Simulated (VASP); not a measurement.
# Cr (I4/mmm) in VASP: further runs

The runs below take Cr through single point, with PBEsol.

Program: VASP 6.6.1. These are calculated values, not measurements. Logs are shortened: lines on timing, memory, paths and dates and some standing lists are left out, and cuts for length are marked.

### Step 1. The cell of the first run

Symmetry: I4/mmm, No. 139, tetragonal system. The conventional cell has a = 2.884 Å, b = 2.884 Å, c = 3.136 Å, α = 90.00°, β = 90.00°, γ = 90.00°. Cr (site symmetry 4/mmm) has 14 Cr at 2.57 to 3.14 Å within 3.4 Å.

### Step 2. Single point, PBEsol (strain +0.0875 x Voigt [1, 0, 0, 0, 0, 0])

Contents of INCAR:

```
SYSTEM = Cr
  PREC = Accurate
  ENCUT = 520
  EDIFF = 1E-6
  ISMEAR = 0
  SIGMA = 0.15
  LREAL = .False.
  LASPH = .True.
  NELM = 80
  ALGO = Fast
  ISIF = 2
  LWAVE = .False.
  LCHARG = .False.
  GGA = PS
  NBANDS = 12
```

Contents of KPOINTS:

```
Automatic mesh
0
Gamma
  24 24 24
  0 0 0
```

Contents of POSCAR:

```
Cr
1.0
   -1.5681206250      1.4419500000      1.4419500000
    1.5681206250     -1.4419500000      1.4419500000
    1.5681206250      1.4419500000     -1.4419500000
Cr
1
Direct
    0.0000000000      0.0000000000      0.0000000000
```

Potentials or basis: VASP PAW PBE potentials, release 64 (Cr_pv).

Command:

```console
> cat potpaw_PBE.64/Cr_pv/POTCAR > POTCAR
> mpirun -np 1 vasp_std > vasp.out
```

OUTCAR:

```text
SYSTEM = Cr
   PREC = Accurate
   ENCUT = 520
   EDIFF = 1E-6
   ISMEAR = 0
   LREAL = .False.
   LASPH = .True.
   NELM = 80
   ISIF = 2
   GGA = PS

 ion  position               nearest neighbor table
   1  0.000  0.000  0.000-

  LATTYP: Found a body centered tetragonal cell.
 ALAT       =     2.8839000000
 C/A-ratio  =     1.0875000000

  Lattice vectors:

 A1 = (  -1.5681206250,   1.4419500000,  -1.4419500000)
 A2 = (  -1.5681206250,  -1.4419500000,   1.4419500000)
 A3 = (   1.5681206250,   1.4419500000,   1.4419500000)

Analysis of symmetry for initial positions (statically):
=====================================================================
 Subroutine PRICEL returns:
 Original cell was already a primitive cell.

 Routine SETGRP: Setting up the symmetry group for a
 body centered tetragonal supercell.

 Subroutine GETGRP returns: Found 16 space group operations
 (whereof 16 operations were pure point group operations)
 out of a pool of 16 trial point group operations.

The static configuration has the point symmetry D_4h.

Analysis of symmetry for dynamics (positions and initial velocities):
=====================================================================
 Subroutine PRICEL returns:
 Original cell was already a primitive cell.

 Routine SETGRP: Setting up the symmetry group for a
 body centered tetragonal supercell.

 Subroutine GETGRP returns: Found 16 space group operations
 (whereof 16 operations were pure point group operations)
 out of a pool of 16 trial point group operations.

The dynamic configuration has the point symmetry D_4h.

 Subroutine INISYM returns: Found 16 space group operations
 (whereof 16 operations are pure point group operations),
 and found     1 'primitive' translations

----------------------------------------------------------------------------------------

                                     Primitive cell

  volume of cell :      13.0419

  direct lattice vectors                    reciprocal lattice vectors
    -1.568120625  1.441950000  1.441950000     0.000000000  0.346752661  0.346752661
     1.568120625 -1.441950000  1.441950000     0.318853022  0.000000000  0.346752661
     1.568120625  1.441950000 -1.441950000     0.318853022  0.346752661  0.000000000

  length of vectors
     2.572438901  2.572438901  2.572438901     0.490382316  0.471067572  0.471067572

  position of ions in fractional coordinates (direct lattice)
     0.000000000  0.000000000  0.000000000

  ion indices of the primitive-cell ions
   primitive index   ion index
                 1           1

----------------------------------------------------------------------------------------

 KPOINTS: Automatic mesh

Automatic generation of k-mesh.
 Grid dimensions read from file:
 generate k-points for:   24   24   24

 Generating k-lattice:

  Cartesian coordinates                     Fractional coordinates (reciprocal lattice)
     0.000000000  0.014448028  0.014448028     0.041666667  0.000000000  0.000000000
     0.013285543  0.000000000  0.014448028     0.000000000  0.041666667 -0.000000000
     0.013285543  0.014448028  0.000000000     0.000000000 -0.000000000  0.041666667

  Length of vectors
     0.020432597  0.019627816  0.019627816

  Shift w.r.t. Gamma in fractional coordinates (k-lattice)
     0.000000000  0.000000000  0.000000000

 Subroutine IBZKPT returns following result:
 ===========================================

 Found   1063 irreducible k-points:

 Following reciprocal coordinates:
            Coordinates               Weight
  0.000000  0.000000  0.000000      1.000000
  0.041667  0.000000  0.000000      4.000000
  0.083333  0.000000  0.000000      4.000000
  0.125000  0.000000  0.000000      4.000000
  0.166667  0.000000  0.000000      4.000000
  0.208333  0.000000  0.000000      4.000000
[... 16 lines left out ...]
  0.375000  0.041667  0.000000     16.000000
  0.416667  0.041667  0.000000     16.000000
 [... further k-points ...]
   k-points           NKPTS =   1063   k-points in BZ     NKDIM =   1063   number of bands    NBANDS=     12
   number of dos      NEDOS =    301   number of ions     NIONS =      1
   total plane-waves  NPLWV =   8000
   dimension x,y,z NGX =    20 NGY =   20 NGZ =   20
   dimension x,y,z NGXF=    40 NGYF=   40 NGZF=   40
   ions per type =               1
   NGX,Y,Z   is equivalent  to a cutoff of  12.93, 12.93, 12.93 a.u.
   NGXF,Y,Z  is equivalent  to a cutoff of  25.85, 25.85, 25.85 a.u.
 SYSTEM =  Cr
   PREC   = accura    normal or accurate (medium, high low for compatibility)
   ISTART =      0    job   : 0-new  1-cont  2-samecut
   ICHARG =      2    charge: 1-file 2-atom 10-const
   ISPIN  =      1    spin polarized calculation?
   LNONCOLLINEAR =      F non collinear calculations
   LSORBIT =      F    spin-orbit coupling
   LASPH  =      T    aspherical Exc in radial PAW
   ENCUT  =  520.0 eV  38.22 Ry    6.18 a.u.   4.78  4.78  4.78*2*pi/ulx,y,z
   NELM   =     80;   NELMIN=  2; NELMDL= -5     # of ELM steps
   EDIFF  = 0.1E-05   stopping-criterion for ELM
   LREAL  =      F    real-space projection
   EDIFFG = 0.1E-04   stopping-criterion for IOM
   NSW    =      0    number of steps for IOM
   IBRION =     -1    ionic relax: 0-MD 1-quasi-New 2-CG
   NFREE  =      0    steps in history (QN), initial steepest desc. (CG)
   ISIF   =      2    stress and relaxation
   ISYM   =      2    0-nonsym 1-usesym 2-fastsym
   POTIM  = 0.5000    time-step for ionic-motion
   TEBEG  =    0.0;   TEEND  =   0.0 temperature during run
   PSTRESS=    0.0 pullay stress
   NELECT =      12.0000    total number of electrons
   NUPDOWN=      -1.0000    fix difference up-down
   EMIN   =  10.00;   EMAX   =-10.00  energy-range for DOS
   EFERMI =   0.00;   METHOD = LEGACY
   ISMEAR =     0;   SIGMA  =   0.15  broadening in eV -4-tet -1-fermi 0-gaus
   EFERMI_NEDOS =   21; number of points for ismear=-14 and -15
   IALGO  =     68    algorithm
   IMIX   =      4    mixing-type and parameters
     AMIX     =   0.40;   BMIX     =  1.00
     AMIX_MAG =   1.60;   BMIX_MAG =  1.00
  volume/ion in A,a.u.               =      13.04        88.01
  Fermi-wavevector in a.u.,A,eV,Ry     =   1.592289  3.008990 34.496007  2.535385
  Thomas-Fermi vector in A             =   2.690697
   LORBIT       =      0    0 simple, 1 ext, 2 COOP (PROOUT), +10 PAW based schemes
   GGA     = PS    functional components
   LHFCALC =     F    Hartree Fock is set to
   AEXX    =    0.0000 exact exchange contribution
   IVDW    =     0    specifies the selected vdW correction
   LEPSILON=     F    determine dielectric tensor
   LRPA    =     F    only Hartree local field effects (RPA)
 non-spin polarized calculation
 RMM-DIIS sequential band-by-band and
 Gauss-broadening in eV      SIGMA  =   0.15
  energy-cutoff  :      520.00
  volume of cell :       13.04
 maximum number of plane-waves:       366
   NGX =  9   NGY =  9   NGZ =  9

 number of electron      11.9999991 magnetization

 Free energy of the ion-electron system (eV)
  ---------------------------------------------------
  ext. energy  EPLUGINS =         0.00000000
  ---------------------------------------------------
  free energy    TOTEN  =        -9.98096209 eV

  energy without entropy =       -9.97102070  energy(sigma->0) =       -9.97599140

 E-fermi :   9.1841     XC(G=0): -13.1343

 val. band max:        9.1831899374   @ k =  -0.1250   0.1667   0.0417
 cond. band min:       9.1906995295   @ k =  -0.2917   0.2917   0.1667
 fundamental gap:      0.0075095920
 Fermi energy:         9.1841386418

 k-point     1 :       0.0000    0.0000    0.0000
  band No.  band energies     occupation
      1     -33.5510      2.00000
      2     -33.5259      2.00000
      3     -33.5259      2.00000
      4       1.7655      2.00000
      5       8.2819      2.00000
      6       8.2819      2.00000
      7       8.8232      1.99933
      8       9.8176      0.00000
      9      10.3694      0.00000
     10      16.2257      0.00000
     11      29.5054      0.00000
     12      31.1201      0.00000

 k-point     2 :       0.0417    0.0000    0.0000
  band No.  band energies     occupation
      1     -33.5549      2.00000
      2     -33.5368      2.00000
      3     -33.5264      2.00000
      4       1.8385      2.00000
      5       8.2510      2.00000
      6       8.3275      2.00000
      7       8.8132      1.99953
      8       9.8270      0.00000
      9      10.3439      0.00000
     10      16.2257      0.00000
     11      29.5405      0.00000
     12      30.8802      0.00000

 k-point     3 :       0.0833    0.0000    0.0000
  band No.  band energies     occupation
      1     -33.5688      2.00000
      2     -33.5664      2.00000
      3     -33.5282      2.00000
      4       2.0547      2.00000
      5       8.1614      2.00000
      6       8.4627      2.00000
      7       8.7774      1.99987
      8       9.8553      0.00000
      9      10.2791      0.00000
     10      16.2256      0.00000
     11      29.6403      0.00000
     12      30.2382      0.00000
[... 286 lines left out ...]
 k-point    23 :       0.3750    0.0417    0.0000
  band No.  band energies     occupation
      1     -34.0782      2.00000
      2     -33.7563      2.00000
      3     -33.5609      2.00000
      4       5.2906      2.00000
      5       6.8518      2.00000
      6       9.2388      0.60603
      7      10.4415      0.00000
      8      10.5845      0.00000
      9      11.3107      0.00000
     10      16.2237      0.00000
     11      20.1319      0.00000
     12      25.0770      0.00000

 k-point    24 :       0.4167    0.0417    0.0000
  band No.  band energies     occupation
      1     -34.1160      2.00000
      2     -33.7714      2.00000
      3     -33.5633      2.00000
      4       5.3257      2.00000
      5       6.7598      2.00000
      6       9.7623      0.00000
      7      10.4915      0.00000
      8      10.7157      0.00000
      9      11.6287      0.00000
     10      16.2224      0.00000
     11      19.0205      0.00000
     12      24.7033      0.00000

 [... further k-points ...]

------------------------ aborting loop because EDIFF is reached ----------------------------------------

  FORCE on cell =-STRESS in cart. coord.  units (eV):
  Direction    XX          YY          ZZ          XY          YZ          ZX
  --------------------------------------------------------------------------------------
  -------------------------------------------------------------------------------------
  Total       -3.5743398     -2.0015703     -2.0015703      0.0000000      0.0000000      0.0000000
  in kB     -439.1031612   -245.8904006   -245.8904006      0.0000000      0.0000000      0.0000000
  external PRESSURE =    -310.2946542 kB  Pullay stress =       0.0000000 kB

 VOLUME and BASIS-vectors are now :
 -----------------------------------------------------------------------------
  energy-cutoff  :      520.00
  volume of cell :       13.04
      direct lattice vectors                 reciprocal lattice vectors
    -1.568120625  1.441950000  1.441950000     0.000000000  0.346752661  0.346752661
     1.568120625 -1.441950000  1.441950000     0.318853022  0.000000000  0.346752661
     1.568120625  1.441950000 -1.441950000     0.318853022  0.346752661  0.000000000

 POSITION                                       TOTAL-FORCE (eV/Angst)
 -----------------------------------------------------------------------------------
      0.00000      0.00000      0.00000         0.000000      0.000000      0.000000
 -----------------------------------------------------------------------------------
    total drift:                                0.000000     -0.000000      0.000000

  FREE ENERGIE OF THE ION-ELECTRON SYSTEM (eV)
  ---------------------------------------------------
  free  energy   TOTEN  =        -9.9809620894 eV

  energy  without entropy=       -9.9710207046  energy(sigma->0) =       -9.97599140
```

Wall time 63 s (1 thread of Intel Xeon 6975P-C (Granite Rapids), shared host); peak memory 0.26 GiB.

What came out:

```yaml
Free_energy: -9.9810 eV
Pressure: -31.0 GPa
Band_gap_on_the_k_mesh: zero (band 6 reaches 11.18 eV, above the bottom of band 7 at 8.64 eV)
```

Stress tensor (GPa, compression positive):
```
-43.91   0.00   0.00
  0.00 -24.59   0.00
  0.00   0.00 -24.59
```

Caveat: the cell differs from its parent crystal (strain +0.0875 x Voigt [1, 0, 0, 0, 0, 0]); the PAW data sets were made with another functional, which shifts forces and pressure a little; the run has no spin polarisation.

### Step 3. Single point, PBEsol (strain +0.1000 x Voigt [1, 0, 0, 0, 0, 0])

Contents of INCAR:

```
SYSTEM = Cr
ALGO = Fast
EDIFF = 1E-7
ENCUT = 520
GGA = PS
ISIF = 2
ISMEAR = 0
LASPH = .True.
LCHARG = .False.
LREAL = .False.
LWAVE = .False.
NBANDS = 12
NELM = 100
PREC = Accurate
SIGMA = 0.15
```

Contents of KPOINTS:

```
k-points
0
Gamma
  24 24 24
  0 0 0
```

Contents of POSCAR:

```
Cr
1.0
   -1.5861450000      1.4419500000      1.4419500000
    1.5861450000     -1.4419500000      1.4419500000
    1.5861450000      1.4419500000     -1.4419500000
Cr
1
Direct
    0.0000000000      0.0000000000      0.0000000000
```

Potentials or basis: VASP PAW PBE potentials, release 64 (Cr_pv).

Command:

```console
> cat potpaw_PBE.64/Cr_pv/POTCAR > POTCAR
> mpirun -np 1 vasp_std > vasp.out
```

Run time: 70 s. Hardware: 1 thread of Intel Xeon 6975P-C (Granite Rapids), shared host; peak memory 0.26 GiB.

Results (log left out):

| Quantity | Value |
| --- | --- |
| Free energy | -9.9389 eV |
| Pressure | -32.3 GPa |
| Band gap on the k mesh | zero (band 6 reaches 11.00 eV, above the bottom of band 7 at 8.48 eV) |

Stress tensor (GPa, compression positive):
```
-46.11   0.00   0.00
  0.00 -25.41   0.00
  0.00   0.00 -25.41
```

Levels at points of the mesh, in eV from the Fermi level:
```csv
k point,band 2,band 3,band 4,band 5,band 6,band 7,band 8,band 9,band 10,band 11
"(0.00, 0.00, 0.00)",-42.72,-42.72,-7.37,-0.90,-0.90,-0.30,0.58,1.19,7.04,20.12
"(0.50, 0.00, 0.00)",-42.97,-42.76,-3.84,-2.50,1.35,1.38,1.45,2.42,7.04,9.06
"(0.00, 0.50, 0.00)",-42.89,-42.73,-3.81,-1.74,0.48,0.63,1.33,2.30,7.04,8.19
"(0.50, 0.50, 0.50)",-43.09,-43.09,-3.70,-3.45,1.96,2.11,2.11,7.04,7.39,10.57
```

Caveat: the cell differs from its parent crystal (strain +0.1000 x Voigt [1, 0, 0, 0, 0, 0]); the PAW data sets were made with another functional, which shifts forces and pressure a little; the run has no spin polarisation.

### Step 4. Single point, PBEsol (strain -0.1000 x Voigt [1, 0, 0, 0, 0, 0])

Contents of INCAR:

```
SYSTEM = Cr
ALGO = Fast
EDIFF = 1E-6
ENCUT = 520
GGA = PS
ISIF = 2
ISMEAR = 0
LASPH = .True.
LCHARG = .True.
LELF = .True.
LREAL = .False.
LVHAR = .True.
LWAVE = .False.
NBANDS = 12
NELM = 80
PREC = Accurate
SIGMA = 0.15
```

KPOINTS is that of step 3.

Contents of POSCAR:

```
Cr
1.0
   -1.2977550000      1.4419500000      1.4419500000
    1.2977550000     -1.4419500000      1.4419500000
    1.2977550000      1.4419500000     -1.4419500000
Cr
1
Direct
    0.0000000000      0.0000000000      0.0000000000
```

Command:

```console
> cat potpaw_PBE.64/Cr_pv/POTCAR > POTCAR
> mpirun -np 1 vasp_std > vasp.out
```

Wall time 60 s (1 thread of Intel Xeon 6975P-C (Granite Rapids), shared host); peak memory 0.23 GiB.

It converged, with:

```
Free energy            : -10.1355 eV
Pressure               : 11.3 GPa
Band gap on the k mesh : zero (band 6 reaches 14.50 eV, above the bottom of band 7 at 10.89 eV)
```

Stress tensor (GPa, compression positive):
```
38.71  0.00  0.00
 0.00 -2.37  0.00
 0.00  0.00 -2.37
```

Levels at points of the mesh, in eV from the Fermi level:
```tsv
k point	band 3	band 4	band 5	band 6	band 7	band 8	band 9	band 10
(0.00, 0.00, 0.00)	-42.40	-8.12	-1.60	-0.57	-0.57	0.59	1.67	7.16
(0.50, 0.00, 0.00)	-42.45	-4.70	-1.86	0.51	0.63	1.28	3.07	7.16
(0.00, 0.50, 0.00)	-42.52	-4.84	-3.04	1.16	1.71	2.21	3.14	7.16
(0.50, 0.50, 0.50)	-43.02	-4.95	-4.59	2.68	2.68	2.88	7.16	9.90
```

Caveat: the cell differs from its parent crystal (strain -0.1000 x Voigt [1, 0, 0, 0, 0, 0]); the PAW data sets were made with another functional, which shifts forces and pressure a little; the run has no spin polarisation. Spin polarisation is off, so any magnetic state and its effect on volume and gap are missing.

### Step 5. Overview

```tsv
cell	further INCAR settings	gap on the mesh (eV)	pressure (GPa)
a = 2.572 Å, angles 104.9, 111.8, 111.8°, 1 atom	ALGO = Fast; EDIFF = 1e-06; NBANDS = 12	none	-31.0
a = 2.583 Å, angles 104.2, 112.1, 112.1°, 1 atom	ALGO = Fast; EDIFF = 1e-07; NBANDS = 12	none	-32.3
a = 2.417 Å, angles 115.1, 106.8, 106.8°, 1 atom	ALGO = Fast; EDIFF = 1e-06; NBANDS = 12	none	11.3
```

Alike in all rows: task single point; level PBEsol; potentials or basis VASP PAW PBE potentials, release 64 (Cr_pv); no spin polarisation; k mesh 24 × 24 × 24; cutoff (eV) 520; smearing gaussian 0.15 eV.

Caveats: the PAW data sets were made with another functional, which shifts forces and pressure a little; the run has no spin polarisation.

Absolute energies hang on the potentials; compare differences alone.
